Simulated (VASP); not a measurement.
## WC: single point with PBE

The system is WC.

```xyz
2
Lattice="1.2318 0.7112 3.9235 -1.2318 0.7112 3.9235 0.0000 -1.4223 3.9235" Properties=species:S:1:pos:R:3 pbc="T T T"
W     0.0000    0.0000    0.0000
C     0.0000    0.0000    5.8852
```

| Item | Value |
| --- | --- |
| Program | VASP 6.6.1 |
| Task | single point |
| Functional | PBE |
| Potentials or basis | VASP PAW PBE potentials, release 64 (W_sv, C) |
| Cutoff | 520 eV |
| k mesh | 9 × 9 × 9 |
| Occupations | gaussian, width 0.1 eV |
| Spin | no spin polarisation |
| Dipole correction | no |
| Further INCAR settings | ALGO = Normal; EDIFF = 1e-06; NBANDS = 16 |

```
Pressure               : 51.0 GPa
Band gap on the k mesh : zero (band 9 reaches 12.84 eV, above the bottom of band 10 at 10.99 eV)
```

Stress tensor (GPa, compression positive):
```
104.26   0.00   0.00
  0.00 104.26   0.00
  0.00   0.00 -55.57
```

Levels at points of the mesh, in eV from the Fermi level:
```csv
k point,band 7,band 8,band 9,band 10,band 11,band 12
"(0.00, 0.00, 0.00)",-4.53,-1.29,-1.29,3.92,3.92,4.11
```

Run time: 28 s on 1 thread of AMD EPYC 9R45 96-Core Processor (Zen 5) (shared host), peak memory 0.17 GiB.

Caveat: spin-orbit coupling is left out, which moves the levels of the heavy elements.
